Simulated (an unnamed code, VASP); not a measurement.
Cl: VASP beside the unnamed code

```xyz
2
Lattice="0.0000 3.2358 3.2358 3.2358 0.0000 3.2358 3.2358 3.2358 0.0000" Properties=species:S:1:pos:R:3 pbc="T T T"
Cl    0.0000    0.0000    0.0000
Cl    1.6179    1.6179    1.6179
```

Alike in both runs: functional PBE; k mesh 14 × 14 × 14; occupations fermi-dirac, width 0.08 eV; no spin polarisation.

The unnamed code relaxed the structure, and its values are those at the end. VASP's run is a single point on that final structure, the one shown.

|  | VASP | unnamed code |
| --- | --- | --- |
| version | VASP 6.6.1 | unnamed code |
| potentials or method | VASP PAW PBE potentials, release 64 (Cl) | PAW with the unnamed code's default frozen-core files, scalar-relativistic |
| plane-wave cutoff (eV) | 520 | 420 |
| valence electrons in the cell | 14 | 14 |

```tsv
	VASP	unnamed code	unnamed code less VASP
pressure (GPa)	0.0	0.0	+0.06
```

Run times:

|  | VASP | unnamed code |
| --- | --- | --- |
| wall time | not given | 44 s |
| run on | 1 core | 1 thread |
| processor | Intel Xeon Platinum 8259CL (Skylake/Cascade Lake) | Intel Xeon Platinum 8259CL (Skylake/Cascade Lake) |
| launch command | `mpirun -np 1 vasp_std > vasp.out` | `dft run input.yaml --threads 1 --pin off --max-ram 2048MiB --backend cpu --events-out ev --progress --plain --runs-dir out` |

Each run was timed once on a shared host, so it is rough. The unnamed code's time covers its whole relaxation, of 14 steps. The unnamed code was a development build. These times show the scale of the cost.
